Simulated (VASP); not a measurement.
# Ba2TeAs in VASP: notebook

Runs on Ba2TeAs. Level: PBE. Tasks: single point, relaxation of cell and atoms.

Program: VASP 6.6.1. These are calculated values, not measurements. Logs are shortened: lines on timing, memory, paths and dates and some standing lists are left out, and cuts for length are marked.

## (1) The cell of the first run

The structure is hexagonal, space group P-6m2 (No. 187). The conventional cell has a = 5.855 Å, b = 5.855 Å, c = 6.787 Å, α = 90.00°, β = 90.00°, γ = 120.00°. Ba (site symmetry -6m2) has 3 Te at 3.38 Å and 2 As at 3.39 Å within 4.4 Å. Within 4.4 Å of Ba (site symmetry -6m2) lie 3 As at 3.38 Å and 2 Te at 3.39 Å. Within 4.4 Å of Te (site symmetry -6m2) lie 5 Ba at 3.38 to 3.39 Å. Within 4.4 Å of As (site symmetry -6m2) lie 5 Ba at 3.38 to 3.39 Å.

## (2) Single point, PBE

Input file INCAR:

```
PREC = Accurate
ENCUT = 520
EDIFF = 1E-6
ISMEAR = 0
SIGMA = 0.1
LREAL = F
LASPH = T
NELM = 100
ALGO = Normal
ISIF = 2
LWAVE = F
LCHARG = T
GGA = PE
LELF = T
LVHAR = T
NBANDS = 24
```

Input file KPOINTS:

```
Automatic mesh
0
Gamma
  3 3 4
```

Input file POSCAR:

```
Ba2TeAs
1.0
    5.8546377995      0.0000000000      0.0000000000
   -2.9273188998      5.0702650643      0.0000000000
    0.0000000000      0.0000000000      6.7873174601
Ba Te As
2 1 1
Direct
    0.0000000000      0.0000000000      0.0000000000
    0.3333333333      0.6666666667      0.5000000000
    0.3333333333      0.6666666667      0.0000000000
    0.0000000000      0.0000000000      0.5000000000
```

Potentials or basis: VASP PAW PBE potentials, release 64 (Ba_sv, Te, As).

On the command line:

```sh
$ cat potpaw_PBE.64/Ba_sv/POTCAR potpaw_PBE.64/Te/POTCAR potpaw_PBE.64/As/POTCAR > POTCAR
$ mpirun -np 1 vasp_std > vasp.out
```

OUTCAR:

```text
PREC = Accurate
   ENCUT = 520
   EDIFF = 1E-6
   ISMEAR = 0
   LREAL = F
   LASPH = T
   NELM = 100
   ISIF = 2
   GGA = PE

 ion  position               nearest neighbor table
   1  0.000  0.000  0.000-   3 3.38   3 3.38   3 3.38   4 3.39   4 3.39
   2  0.333  0.667  0.500-   4 3.38   4 3.38   4 3.38   3 3.39   3 3.39
   3  0.333  0.667  0.000-   1 3.38   1 3.38   1 3.38   2 3.39   2 3.39
   4  0.000  0.000  0.500-   2 3.38   2 3.38   2 3.38   1 3.39   1 3.39

  LATTYP: Found a hexagonal cell.
 ALAT       =     5.8546377995
 C/A-ratio  =     1.1593061249

  Lattice vectors:

 A1 = (   5.8546377995,   0.0000000000,   0.0000000000)
 A2 = (  -2.9273188998,   5.0702650643,   0.0000000000)
 A3 = (   0.0000000000,   0.0000000000,   6.7873174601)

Analysis of symmetry for initial positions (statically):
=====================================================================
 Subroutine PRICEL returns:
 Original cell was already a primitive cell.

 Routine SETGRP: Setting up the symmetry group for a
 hexagonal supercell.

 Subroutine GETGRP returns: Found 12 space group operations
 (whereof 12 operations were pure point group operations)
 out of a pool of 24 trial point group operations.

The static configuration has the point symmetry D_3h.

Analysis of symmetry for dynamics (positions and initial velocities):
=====================================================================
 Subroutine PRICEL returns:
 Original cell was already a primitive cell.

 Routine SETGRP: Setting up the symmetry group for a
 hexagonal supercell.

 Subroutine GETGRP returns: Found 12 space group operations
 (whereof 12 operations were pure point group operations)
 out of a pool of 24 trial point group operations.

The dynamic configuration has the point symmetry D_3h.

 Subroutine INISYM returns: Found 12 space group operations
 (whereof 12 operations are pure point group operations),
 and found     1 'primitive' translations

----------------------------------------------------------------------------------------

                                     Primitive cell

  volume of cell :     201.4786

  direct lattice vectors                    reciprocal lattice vectors
     5.854637799  0.000000000  0.000000000     0.170804759  0.098614174  0.000000000
    -2.927318900  5.070265064  0.000000000     0.000000000  0.197228347  0.000000000
     0.000000000  0.000000000  6.787317460     0.000000000  0.000000000  0.147333612

  length of vectors
     5.854637799  5.854637800  6.787317460     0.197228347  0.197228347  0.147333612

  position of ions in fractional coordinates (direct lattice)
     0.000000000  0.000000000  0.000000000
     0.333333333  0.666666667  0.500000000
     0.333333333  0.666666667  0.000000000
     0.000000000  0.000000000  0.500000000

  ion indices of the primitive-cell ions
   primitive index   ion index
                 1           1
                 2           2
                 3           3
                 4           4

----------------------------------------------------------------------------------------

 KPOINTS: Automatic mesh

Automatic generation of k-mesh.
 Grid dimensions read from file:
 generate k-points for:    3    3    4

 Generating k-lattice:

  Cartesian coordinates                     Fractional coordinates (reciprocal lattice)
     0.056934920  0.032871391  0.000000000     0.333333333  0.000000000  0.000000000
     0.000000000  0.065742782  0.000000000     0.000000000  0.333333333  0.000000000
     0.000000000  0.000000000  0.036833403     0.000000000  0.000000000  0.250000000

  Length of vectors
     0.065742782  0.065742782  0.036833403

  Shift w.r.t. Gamma in fractional coordinates (k-lattice)
     0.000000000  0.000000000  0.000000000

 Subroutine IBZKPT returns following result:
 ===========================================

 Found      9 irreducible k-points:

 Following reciprocal coordinates:
            Coordinates               Weight
  0.000000  0.000000  0.000000      1.000000
  0.333333  0.000000  0.000000      6.000000
  0.333333  0.333333  0.000000      2.000000
  0.000000  0.000000  0.250000      2.000000
  0.333333  0.000000  0.250000     12.000000
  0.333333  0.333333  0.250000      4.000000
  0.000000  0.000000  0.500000      1.000000
  0.333333  0.000000  0.500000      6.000000
  0.333333  0.333333  0.500000      2.000000
   k-points           NKPTS =      9   k-points in BZ     NKDIM =      9   number of bands    NBANDS=     24
   number of dos      NEDOS =    301   number of ions     NIONS =      4
   total plane-waves  NPLWV = 115200
   dimension x,y,z NGX =    48 NGY =   48 NGZ =   50
   dimension x,y,z NGXF=    96 NGYF=   96 NGZF=  100
   ions per type =               2   1   1
   NGX,Y,Z   is equivalent  to a cutoff of  13.63, 13.63, 12.25 a.u.
   NGXF,Y,Z  is equivalent  to a cutoff of  27.26, 27.26, 24.49 a.u.
 SYSTEM =  unknown system
   PREC   = accura    normal or accurate (medium, high low for compatibility)
   ISTART =      0    job   : 0-new  1-cont  2-samecut
   ICHARG =      2    charge: 1-file 2-atom 10-const
   ISPIN  =      1    spin polarized calculation?
   LNONCOLLINEAR =      F non collinear calculations
   LSORBIT =      F    spin-orbit coupling
   LASPH  =      T    aspherical Exc in radial PAW
   ENCUT  =  520.0 eV  38.22 Ry    6.18 a.u.  10.89 10.89 12.62*2*pi/ulx,y,z
   NELM   =    100;   NELMIN=  2; NELMDL= -5     # of ELM steps
   EDIFF  = 0.1E-05   stopping-criterion for ELM
   LREAL  =      F    real-space projection
   EDIFFG = 0.1E-04   stopping-criterion for IOM
   NSW    =      0    number of steps for IOM
   IBRION =     -1    ionic relax: 0-MD 1-quasi-New 2-CG
   NFREE  =      0    steps in history (QN), initial steepest desc. (CG)
   ISIF   =      2    stress and relaxation
   ISYM   =      2    0-nonsym 1-usesym 2-fastsym
   POTIM  = 0.5000    time-step for ionic-motion
   TEBEG  =    0.0;   TEEND  =   0.0 temperature during run
   PSTRESS=    0.0 pullay stress
   NELECT =      31.0000    total number of electrons
   NUPDOWN=      -1.0000    fix difference up-down
   EMIN   =  10.00;   EMAX   =-10.00  energy-range for DOS
   EFERMI =   0.00;   METHOD = LEGACY
   ISMEAR =     0;   SIGMA  =   0.10  broadening in eV -4-tet -1-fermi 0-gaus
   EFERMI_NEDOS =   21; number of points for ismear=-14 and -15
   IALGO  =     38    algorithm
   IMIX   =      4    mixing-type and parameters
     AMIX     =   0.40;   BMIX     =  1.00
     AMIX_MAG =   1.60;   BMIX_MAG =  1.00
  volume/ion in A,a.u.               =      50.37       339.91
  Fermi-wavevector in a.u.,A,eV,Ry     =   0.877241  1.657746 10.470397  0.769552
  Thomas-Fermi vector in A             =   1.997163
   LORBIT       =      0    0 simple, 1 ext, 2 COOP (PROOUT), +10 PAW based schemes
   GGA     = PE    functional components
   LHFCALC =     F    Hartree Fock is set to
   AEXX    =    0.0000 exact exchange contribution
   IVDW    =     0    specifies the selected vdW correction
   LEPSILON=     F    determine dielectric tensor
   LRPA    =     F    only Hartree local field effects (RPA)
 non-spin polarized calculation
 Gauss-broadening in eV      SIGMA  =   0.10
  energy-cutoff  :      520.00
  volume of cell :      201.48
 maximum number of plane-waves:      5437
 NGX is ok and might be reduce to    48
   NGX = 21   NGY = 21   NGZ = 25

 number of electron      30.9999999 magnetization

 Free energy of the ion-electron system (eV)
  ---------------------------------------------------
  ext. energy  EPLUGINS =         0.00000000
  ---------------------------------------------------
  free energy    TOTEN  =       -15.98272319 eV

  energy without entropy =      -15.95347443  energy(sigma->0) =      -15.96809881

 E-fermi :   0.7418     XC(G=0):  -7.1966

 val. band max:        0.6595129269   @ k =   0.3333   0.0000   0.2500
 cond. band min:       0.7528006551   @ k =   0.3333   0.3333   0.2500
 fundamental gap:      0.0932877282
 Fermi energy:         0.7418055956

 k-point     1 :       0.0000    0.0000    0.0000
  band No.  band energies     occupation
      1     -26.4263      2.00000
      2     -26.3589      2.00000
      3     -11.7504      2.00000
      4     -11.7034      2.00000
      5     -11.7034      2.00000
      6     -11.5611      2.00000
[... 16 lines left out ...]
     23       5.3851      0.00000
     24       6.2978      0.00000

 k-point     2 :       0.3333    0.0000    0.0000
  band No.  band energies     occupation
      1     -26.4242      2.00000
      2     -26.3592      2.00000
      3     -11.8153      2.00000
      4     -11.7208      2.00000
      5     -11.7037      2.00000
      6     -11.6425      2.00000
[... 16 lines left out ...]
     23       5.4099      0.00000
     24       5.5543      0.00000

 k-point     3 :       0.3333    0.3333    0.0000
  band No.  band energies     occupation
      1     -26.4232      2.00000
      2     -26.3594      2.00000
      3     -11.8535      2.00000
      4     -11.7458      2.00000
      5     -11.6721      2.00000
      6     -11.6483      2.00000
[... 16 lines left out ...]
     23       5.2943      0.00000
     24       5.5620      0.00000

 k-point     4 :       0.0000    0.0000    0.2500
  band No.  band energies     occupation
      1     -26.4255      2.00000
      2     -26.3597      2.00000
      3     -11.7616      2.00000
      4     -11.6966      2.00000
      5     -11.6966      2.00000
      6     -11.6103      2.00000
[... 16 lines left out ...]
     23       5.9917      0.00000
     24       6.3411      0.00000

 k-point     5 :       0.3333    0.0000    0.2500
  band No.  band energies     occupation
      1     -26.4239      2.00000
      2     -26.3595      2.00000
      3     -11.8969      2.00000
      4     -11.7430      2.00000
      5     -11.7113      2.00000
      6     -11.6233      2.00000
[... 16 lines left out ...]
     23       5.6774      0.00000
     24       5.8927      0.00000

 k-point     6 :       0.3333    0.3333    0.2500
  band No.  band energies     occupation
      1     -26.4231      2.00000
      2     -26.3594      2.00000
      3     -11.9435      2.00000
      4     -11.7747      2.00000
      5     -11.7335      2.00000
      6     -11.5929      2.00000
[... 16 lines left out ...]
     23       5.5702      0.00000
     24       6.1263      0.00000

 k-point     7 :       0.0000    0.0000    0.5000
  band No.  band energies     occupation
      1     -26.4247      2.00000
      2     -26.3605      2.00000
      3     -11.7580      2.00000
      4     -11.6942      2.00000
      5     -11.6889      2.00000
      6     -11.6889      2.00000
[... 16 lines left out ...]
     23       6.3347      0.00000
     24       6.3687      0.00000

 k-point     8 :       0.3333    0.0000    0.5000
  band No.  band energies     occupation
      1     -26.4236      2.00000
      2     -26.3597      2.00000
      3     -11.9537      2.00000
      4     -11.7948      2.00000
      5     -11.7002      2.00000
      6     -11.5849      2.00000
[... 16 lines left out ...]
     23       5.5869      0.00000
     24       5.6429      0.00000

 k-point     9 :       0.3333    0.3333    0.5000
  band No.  band energies     occupation
      1     -26.4231      2.00000
      2     -26.3593      2.00000
      3     -12.0098      2.00000
      4     -11.8294      2.00000
      5     -11.7187      2.00000
      6     -11.5979      2.00000
[... 16 lines left out ...]
     23       5.8435      0.00000
     24       5.8474      0.00000

------------------------ aborting loop because EDIFF is reached ----------------------------------------

  FORCE on cell =-STRESS in cart. coord.  units (eV):
  Direction    XX          YY          ZZ          XY          YZ          ZX
  --------------------------------------------------------------------------------------
  -------------------------------------------------------------------------------------
  Total        0.3425019      0.3425019      0.1838484     -0.0000000      0.0000000      0.0000000
  in kB        2.7236091      2.7236091      1.4619803     -0.0000000      0.0000000      0.0000000
  external PRESSURE =       2.3030662 kB  Pullay stress =       0.0000000 kB

 VOLUME and BASIS-vectors are now :
 -----------------------------------------------------------------------------
  energy-cutoff  :      520.00
  volume of cell :      201.48
      direct lattice vectors                 reciprocal lattice vectors
     5.854637799  0.000000000  0.000000000     0.170804759  0.098614174  0.000000000
    -2.927318900  5.070265064  0.000000000     0.000000000  0.197228347  0.000000000
     0.000000000  0.000000000  6.787317460     0.000000000  0.000000000  0.147333612

 POSITION                                       TOTAL-FORCE (eV/Angst)
 -----------------------------------------------------------------------------------
      0.00000      0.00000      0.00000         0.000000      0.000000      0.000000
     -0.00000      3.38018      3.39366        -0.000000      0.000000      0.000000
     -0.00000      3.38018      0.00000         0.000000      0.000000      0.000000
      0.00000      0.00000      3.39366         0.000000      0.000000      0.000000
 -----------------------------------------------------------------------------------
    total drift:                                0.000000     -0.000000     -0.000000

  FREE ENERGIE OF THE ION-ELECTRON SYSTEM (eV)
  ---------------------------------------------------
  free  energy   TOTEN  =       -15.9827231909 eV

  energy  without entropy=      -15.9534744266  energy(sigma->0) =      -15.96809881
```

Run time: 66 s. Hardware: 1 thread of Intel Xeon Platinum 8259CL at 2.50GHz (Skylake/Cascade Lake), shared host; peak memory 0.34 GiB.

Results:

| Item | Value |
| --- | --- |
| Free energy | -15.9827 eV |
| Pressure | 0.2 GPa |
| Band gap on the k mesh | zero (an odd number of electrons rules out a gap without spin polarisation) |

Caveat: the k points lie up to 0.41 Å⁻¹ apart, too coarse for converged energies and pressures of a metal; spin-orbit coupling is left out, which moves the levels of the heavy elements.

## (3) Single point, PBE

This run uses another cell than the first one, of 50.74 Å³/atom.

Input file INCAR:

```
PREC     = Accurate       # precision mode
ENCUT    = 520            # plane-wave cutoff, eV
EDIFF    = 1E-6           # SCF threshold, eV
ISMEAR   = 0              # smearing method
SIGMA    = 0.1            # smearing width, eV
LREAL    = False          # projectors in reciprocal space
LASPH    = True           # aspherical terms in the spheres
NELM     = 100            # most SCF steps
ALGO     = Normal         # electronic algorithm
ISIF     = 2              # what is computed and relaxed
LWAVE    = False          # write WAVECAR
LCHARG   = False          # write CHGCAR
GGA      = PE             # functional
NBANDS   = 24             # bands
```

Input file KPOINTS:

```
regular mesh
0
Gamma
  6 6 2
```

Input file POSCAR:

```
Ba2TeAs
1.0
    5.8601753585      0.0000000033      0.0000000000
   -2.9300876821      5.0750607295      0.0000000000
    0.0000000000      0.0000000000      6.8236923572
Ba Te As
2 1 1
Direct
    0.0000000000      0.0000000000      0.4524847899
    0.3333333333      0.6666666667      0.9527900554
    0.3333333333      0.6666666667      0.4525542071
    0.0000000000      0.0000000000     -0.0469717524
```

Potentials or basis: VASP PAW PBE potentials, release 64 (Ba_sv, Te, As).

On the command line:

```sh
$ cat potpaw_PBE.64/Ba_sv/POTCAR potpaw_PBE.64/Te/POTCAR potpaw_PBE.64/As/POTCAR > POTCAR
$ mpirun -np 1 vasp_std > vasp.out
```

It took 89 s on 1 thread of Intel Xeon Platinum 8259CL at 2.50GHz (Skylake/Cascade Lake), shared host; peak memory 0.39 GiB.

Results (log left out):

```
Free energy            : -15.9678 eV
Pressure               : 0.1 GPa
Largest force          : 0.006 eV/Å
Band gap on the k mesh : zero (an odd number of electrons rules out a gap without spin polarisation)
```

Forces in eV/Å, atoms in the order of the input:
```
Ba   0.000  0.000  0.006
Ba   0.000  0.000 -0.006
Te   0.000  0.000  0.006
As   0.000  0.000 -0.006
```

Stress tensor (GPa, compression positive):
```
0.08 0.00 0.00
0.00 0.08 0.00
0.00 0.00 0.16
```

Levels at points of the mesh, in eV from the Fermi level:
| k point | band 11 | band 12 | band 13 | band 14 | band 15 | band 16 | band 17 | band 18 | band 19 | band 20 |
| --- | --- | --- | --- | --- | --- | --- | --- | --- | --- | --- |
| (0.00, 0.00, 0.00) | -1.33 | -1.33 | -0.91 | -0.39 | -0.39 | 0.35 | 2.17 | 2.66 | 2.66 | 3.64 |
| (0.50, 0.00, 0.00) | -1.55 | -0.95 | -0.89 | -0.55 | -0.08 | 0.10 | 2.21 | 2.66 | 2.84 | 3.79 |
| (0.00, 0.00, 0.50) | -1.79 | -1.43 | -1.43 | -0.95 | -0.52 | -0.52 | 3.04 | 3.05 | 4.19 | 4.19 |
| (0.50, 0.00, 0.50) | -1.97 | -1.81 | -1.04 | -0.75 | -0.53 | -0.14 | 2.93 | 3.19 | 3.83 | 3.87 |

Caveat: the k points lie up to 0.46 Å⁻¹ apart, too coarse for converged energies and pressures of a metal; spin-orbit coupling is left out, which moves the levels of the heavy elements.

[end of part 1 of 2]
